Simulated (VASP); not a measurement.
# Al5Ga (Immm) in VASP: single point with PBE

Aim: the single point of Al5Ga with PBE.

Program: VASP 6.6.1. These are calculated values, not measurements. Logs are shortened: lines on timing, memory, paths and dates and some standing lists are left out, and cuts for length are marked.

## (1) The cell of the first run

The typed cell holds 6 atoms: a = 5.465 Å, b = 5.465 Å, c = 5.465 Å, α = 117.88°, β = 117.85°, γ = 93.74°.

The cell was generated, and may not be a known phase.

## (2) Single point, PBE

File INCAR:

```
SYSTEM = Al5Ga
PREC     = Accurate       ! precision mode
ENCUT    = 500            ! plane-wave cutoff, eV
EDIFF    = 1E-6           ! SCF threshold, eV
ISMEAR   = 0              ! smearing method
SIGMA    = 0.2            ! smearing width, eV
LREAL    = .FALSE.        ! projectors in reciprocal space
LASPH    = .TRUE.         ! aspherical terms in the spheres
NELM     = 120            ! most SCF steps
ALGO     = Normal         ! electronic algorithm
ISIF     = 2              ! what is computed and relaxed
LWAVE    = .FALSE.        ! write WAVECAR
LCHARG   = .TRUE.         ! write CHGCAR
GGA      = PE             ! functional
LELF     = .TRUE.         ! ELF
LVHAR    = .TRUE.       
NBANDS   = 23             ! bands
GGA_COMPAT= .FALSE.
```

File KPOINTS:

```
Automatic mesh
0
G
  4 4 4
  0 0 0
```

File POSCAR:

```
Al5Ga
1.0
   -2.8196278449      2.8208390317      3.7362838894
    2.8196278449     -2.8208390317      3.7362838894
    2.8196278449      2.8208390317     -3.7362838894
Al Ga
5 1
Direct
    0.5000000000      0.0000000000      0.0000000000
    0.5000000000      0.5000000000      0.5000000000
    0.0000000000      0.0000000000      0.5000000000
    0.0000000000      0.5000000000      0.0000000000
    0.5000000000      0.5000000000      0.0000000000
    0.0000000000      0.0000000000      0.0000000000
```

Potentials or basis: VASP PAW PBE potentials, release 64 (Al, Ga_d).

On the command line:

```bash
$ cat potpaw_PBE.64/Al/POTCAR potpaw_PBE.64/Ga_d/POTCAR > POTCAR
$ mpirun -np 1 vasp_std > vasp.out
```

OUTCAR:

```text
SYSTEM = Al5Ga
   PREC = Accurate
   ENCUT = 500
   EDIFF = 1E-6
   ISMEAR = 0
   LREAL = .FALSE.
   LASPH = .TRUE.
   NELM = 120
   ISIF = 2
   GGA = PE

 ion  position               nearest neighbor table
   1  0.500  0.000  0.000-   5 2.73   6 2.73   5 2.73   6 2.73   2 2.82   2 2.82   3 2.82   3 2.82

   2  0.500  0.500  0.500-   5 2.73   6 2.73   5 2.73   6 2.73   1 2.82   1 2.82   4 2.82   4 2.82

   3  0.000  0.000  0.500-   5 2.73   6 2.73   6 2.73   5 2.73   4 2.82   4 2.82   1 2.82   1 2.82

   4  0.000  0.500  0.000-   5 2.73   6 2.73   6 2.73   5 2.73   3 2.82   3 2.82   2 2.82   2 2.82

   5  0.500  0.500  0.000-   1 2.73   2 2.73   3 2.73   4 2.73   2 2.73   1 2.73   4 2.73   3 2.73

   6  0.000  0.000  0.000-   1 2.73   2 2.73   3 2.73   4 2.73   3 2.73   4 2.73   1 2.73   2 2.73

  LATTYP: Found a body centered orthorhombic cell.
 ALAT       =     5.6392556898
 B/A-ratio  =     1.0004295556
 C/A-ratio  =     1.3250982381

  Lattice vectors:

 A1 = (  -2.8196278449,   2.8208390317,   3.7362838894)
 A2 = (   2.8196278449,  -2.8208390317,   3.7362838894)
 A3 = (   2.8196278449,   2.8208390317,  -3.7362838894)

Analysis of symmetry for initial positions (statically):
=====================================================================
 Subroutine PRICEL returns:
 Original cell was already a primitive cell.

 Routine SETGRP: Setting up the symmetry group for a
 body centered orthorhombic supercell.

 Subroutine GETGRP returns: Found  8 space group operations
 (whereof  8 operations were pure point group operations)
 out of a pool of  8 trial point group operations.

The static configuration has the point symmetry D_2h.

Analysis of symmetry for dynamics (positions and initial velocities):
=====================================================================
 Subroutine PRICEL returns:
 Original cell was already a primitive cell.

 Routine SETGRP: Setting up the symmetry group for a
 body centered orthorhombic supercell.

 Subroutine GETGRP returns: Found  8 space group operations
 (whereof  8 operations were pure point group operations)
 out of a pool of  8 trial point group operations.

The dynamic configuration has the point symmetry D_2h.

 Subroutine INISYM returns: Found  8 space group operations
 (whereof  8 operations are pure point group operations),
 and found     1 'primitive' translations

----------------------------------------------------------------------------------------

                                     Primitive cell

  volume of cell :     118.8694

  direct lattice vectors                    reciprocal lattice vectors
    -2.819627845  2.820839032  3.736283889     0.000000000  0.177252227  0.133822808
     2.819627845 -2.820839032  3.736283889     0.177328367  0.000000000  0.133822808
     2.819627845  2.820839032 -3.736283889     0.177328367  0.177252227  0.000000000

  length of vectors
     5.465093899  5.465093899  5.465093899     0.222096591  0.222157362  0.250726348

  position of ions in fractional coordinates (direct lattice)
     0.500000000  0.000000000  0.000000000
     0.500000000  0.500000000  0.500000000
     1.000000000  1.000000000  0.500000000
     0.000000000  0.500000000  0.000000000
     0.500000000  0.500000000  0.000000000
     0.000000000  0.000000000  0.000000000

  ion indices of the primitive-cell ions
   primitive index   ion index
                 1           1
                 2           2
                 3           3
                 4           4
                 5           5
                 6           6

----------------------------------------------------------------------------------------

 KPOINTS: Automatic mesh

Automatic generation of k-mesh.
 Grid dimensions read from file:
 generate k-points for:    4    4    4

 Generating k-lattice:

  Cartesian coordinates                     Fractional coordinates (reciprocal lattice)
     0.000000000  0.044313057  0.033455702     0.250000000  0.000000000 -0.000000000
     0.044332092  0.000000000  0.033455702     0.000000000  0.250000000 -0.000000000
     0.044332092  0.044313057  0.000000000     0.000000000  0.000000000  0.250000000

  Length of vectors
     0.055524148  0.055539340  0.062681587

  Shift w.r.t. Gamma in fractional coordinates (k-lattice)
     0.000000000  0.000000000  0.000000000

 Subroutine IBZKPT returns following result:
 ===========================================

 Found     18 irreducible k-points:

 Following reciprocal coordinates:
            Coordinates               Weight
  0.000000  0.000000  0.000000      1.000000
  0.250000  0.000000 -0.000000      4.000000
  0.500000  0.000000 -0.000000      2.000000
  0.000000  0.250000 -0.000000      4.000000
  0.250000  0.250000 -0.000000      8.000000
  0.500000  0.250000 -0.000000      8.000000
[... 10 lines left out ...]
 -0.250000 -0.250000  0.250000      2.000000
  0.500000  0.500000  0.500000      1.000000
   k-points           NKPTS =     18   k-points in BZ     NKDIM =     18   number of bands    NBANDS=     23
   number of dos      NEDOS =    301   number of ions     NIONS =      6
   total plane-waves  NPLWV =  64000
   dimension x,y,z NGX =    40 NGY =   40 NGZ =   40
   dimension x,y,z NGXF=    80 NGYF=   80 NGZF=   80
   ions per type =               5   1
   NGX,Y,Z   is equivalent  to a cutoff of  12.17, 12.17, 12.17 a.u.
   NGXF,Y,Z  is equivalent  to a cutoff of  24.34, 24.34, 24.34 a.u.
 SYSTEM =  Al5Ga
   PREC   = accura    normal or accurate (medium, high low for compatibility)
   ISTART =      0    job   : 0-new  1-cont  2-samecut
   ICHARG =      2    charge: 1-file 2-atom 10-const
   ISPIN  =      1    spin polarized calculation?
   LNONCOLLINEAR =      F non collinear calculations
   LSORBIT =      F    spin-orbit coupling
   LASPH  =      T    aspherical Exc in radial PAW
   ENCUT  =  500.0 eV  36.75 Ry    6.06 a.u.   9.96  9.96  9.96*2*pi/ulx,y,z
   NELM   =    120;   NELMIN=  2; NELMDL= -5     # of ELM steps
   EDIFF  = 0.1E-05   stopping-criterion for ELM
   LREAL  =      F    real-space projection
   EDIFFG = 0.1E-04   stopping-criterion for IOM
   NSW    =      0    number of steps for IOM
   IBRION =     -1    ionic relax: 0-MD 1-quasi-New 2-CG
   NFREE  =      0    steps in history (QN), initial steepest desc. (CG)
   ISIF   =      2    stress and relaxation
   ISYM   =      2    0-nonsym 1-usesym 2-fastsym
   POTIM  = 0.5000    time-step for ionic-motion
   TEBEG  =    0.0;   TEEND  =   0.0 temperature during run
   PSTRESS=    0.0 pullay stress
   NELECT =      28.0000    total number of electrons
   NUPDOWN=      -1.0000    fix difference up-down
   EMIN   =  10.00;   EMAX   =-10.00  energy-range for DOS
   EFERMI =   0.00;   METHOD = LEGACY
   ISMEAR =     0;   SIGMA  =   0.20  broadening in eV -4-tet -1-fermi 0-gaus
   EFERMI_NEDOS =   21; number of points for ismear=-14 and -15
   IALGO  =     38    algorithm
   IMIX   =      4    mixing-type and parameters
     AMIX     =   0.40;   BMIX     =  1.00
     AMIX_MAG =   1.60;   BMIX_MAG =  1.00
  volume/ion in A,a.u.               =      19.81       133.70
  Fermi-wavevector in a.u.,A,eV,Ry     =   1.011046  1.910600 13.908062  1.022214
  Thomas-Fermi vector in A             =   2.144072
   LORBIT       =      0    0 simple, 1 ext, 2 COOP (PROOUT), +10 PAW based schemes
   GGA     = PE    functional components
   LHFCALC =     F    Hartree Fock is set to
   AEXX    =    0.0000 exact exchange contribution
   IVDW    =     0    specifies the selected vdW correction
   LEPSILON=     F    determine dielectric tensor
   LRPA    =     F    only Hartree local field effects (RPA)
 non-spin polarized calculation
 Gauss-broadening in eV      SIGMA  =   0.20
  energy-cutoff  :      500.00
  volume of cell :      118.87
 maximum number of plane-waves:      3042
   NGX = 19   NGY = 19   NGZ = 19

 number of electron      28.0000011 magnetization

 Free energy of the ion-electron system (eV)
  ---------------------------------------------------
  ext. energy  EPLUGINS =         0.00000000
  ---------------------------------------------------
  free energy    TOTEN  =       -20.76247176 eV

  energy without entropy =      -20.72262948  energy(sigma->0) =      -20.74255062

 E-fermi :   5.6043     XC(G=0):  -9.5925

 val. band max:        5.5100830857   @ k =   0.0000   0.0000   0.0000
 cond. band min:       5.6281387048   @ k =   0.5000  -0.2500   0.2500
 fundamental gap:      0.1180556191
 Fermi energy:         5.6043127761

 k-point     1 :       0.0000    0.0000    0.0000
  band No.  band energies     occupation
      1      -9.0404      2.00000
      2      -9.0403      2.00000
      3      -9.0098      2.00000
      4      -8.9991      2.00000
      5      -8.9779      2.00000
      6      -4.4831      2.00000
[... 15 lines left out ...]
     22      12.7466      0.00000
     23      12.9091      0.00000

 k-point     2 :       0.2500    0.0000   -0.0000
  band No.  band energies     occupation
      1      -9.0393      2.00000
      2      -9.0387      2.00000
      3      -9.0094      2.00000
      4      -8.9989      2.00000
      5      -8.9779      2.00000
      6      -4.0573      2.00000
[... 15 lines left out ...]
     22      10.3969      0.00000
     23      11.2241      0.00000

 k-point     3 :       0.5000    0.0000   -0.0000
  band No.  band energies     occupation
      1      -9.0383      2.00000
      2      -9.0373      2.00000
      3      -9.0088      2.00000
      4      -8.9988      2.00000
      5      -8.9779      2.00000
      6      -2.9769      2.00000
[... 15 lines left out ...]
     22      11.2177      0.00000
     23      11.3094      0.00000

 k-point     4 :       0.0000    0.2500   -0.0000
  band No.  band energies     occupation
      1      -9.0392      2.00000
      2      -9.0388      2.00000
      3      -9.0094      2.00000
      4      -8.9989      2.00000
      5      -8.9779      2.00000
      6      -4.0571      2.00000
[... 15 lines left out ...]
     22      10.3939      0.00000
     23      11.2256      0.00000

 k-point     5 :       0.2500    0.2500   -0.0000
  band No.  band energies     occupation
      1      -9.0378      2.00000
      2      -9.0376      2.00000
      3      -9.0089      2.00000
      4      -8.9988      2.00000
      5      -8.9779      2.00000
      6      -3.3332      2.00000
[... 278 lines left out ...]
 k-point    16 :       0.5000   -0.2500    0.2500
  band No.  band energies     occupation
      1      -9.0361      2.00000
      2      -9.0356      2.00000
      3      -9.0080      2.00000
      4      -8.9993      2.00000
      5      -8.9785      2.00000
      6      -2.8307      2.00000
[... 15 lines left out ...]
     22      11.0404      0.00000
     23      11.1737      0.00000

 k-point    17 :      -0.2500   -0.2500    0.2500
  band No.  band energies     occupation
      1      -9.0373      2.00000
      2      -9.0372      2.00000
      3      -9.0085      2.00000
      4      -8.9990      2.00000
      5      -8.9785      2.00000
      6      -3.8456      2.00000
[... 15 lines left out ...]
     22      10.8641      0.00000
     23      11.9167      0.00000

 k-point    18 :       0.5000    0.5000    0.5000
  band No.  band energies     occupation
      1      -9.0341      2.00000
      2      -9.0340      2.00000
      3      -9.0071      2.00000
      4      -8.9998      2.00000
      5      -8.9792      2.00000
      6      -2.3016      2.00000
[... 15 lines left out ...]
     22       9.8011      0.00000
     23      11.2662      0.00000

------------------------ aborting loop because EDIFF is reached ----------------------------------------

  FORCE on cell =-STRESS in cart. coord.  units (eV):
  Direction    XX          YY          ZZ          XY          YZ          ZX
  --------------------------------------------------------------------------------------
  -------------------------------------------------------------------------------------
  Total       -0.2053364     -0.2367890      0.4290877      0.0000000      0.0000000      0.0000000
  in kB       -2.7676204     -3.1915542      5.7834455      0.0000000      0.0000000      0.0000000
  external PRESSURE =      -0.0585764 kB  Pullay stress =       0.0000000 kB

 VOLUME and BASIS-vectors are now :
 -----------------------------------------------------------------------------
  energy-cutoff  :      500.00
  volume of cell :      118.87
      direct lattice vectors                 reciprocal lattice vectors
    -2.819627845  2.820839032  3.736283889     0.000000000  0.177252227  0.133822808
     2.819627845 -2.820839032  3.736283889     0.177328367  0.000000000  0.133822808
     2.819627845  2.820839032 -3.736283889     0.177328367  0.177252227  0.000000000

 POSITION                                       TOTAL-FORCE (eV/Angst)
 -----------------------------------------------------------------------------------
     -1.40981      1.41042      1.86814        -0.000000      0.000000     -0.000000
      1.40981      1.41042      1.86814         0.000000     -0.000000      0.000000
      1.40981      1.41042     -1.86814         0.000000      0.000000      0.000000
      1.40981     -1.41042      1.86814         0.000000     -0.000000     -0.000000
      0.00000      0.00000      3.73628         0.000000      0.000000      0.000000
      0.00000      0.00000      0.00000        -0.000000     -0.000000      0.000000
 -----------------------------------------------------------------------------------
    total drift:                               -0.000000      0.000000     -0.000000

  FREE ENERGIE OF THE ION-ELECTRON SYSTEM (eV)
  ---------------------------------------------------
  free  energy   TOTEN  =       -20.7624717573 eV

  energy  without entropy=      -20.7226294793  energy(sigma->0) =      -20.74255062
```

Wall time 42 s (1 thread of Intel Xeon 8481C, shared host); peak memory 0.25 GiB.

Results:

```
Free energy            : -20.7625 eV
Pressure               : 0.0 GPa
Band gap on the k mesh : zero (bands 14 and 15 overlap by 3.32 eV)
```

Stress tensor (GPa, compression positive):
```
-0.28  0.00  0.00
 0.00 -0.32  0.00
 0.00  0.00  0.58
```

The gap in the log of VASP goes by the Fermi energy; the results here count the filled bands.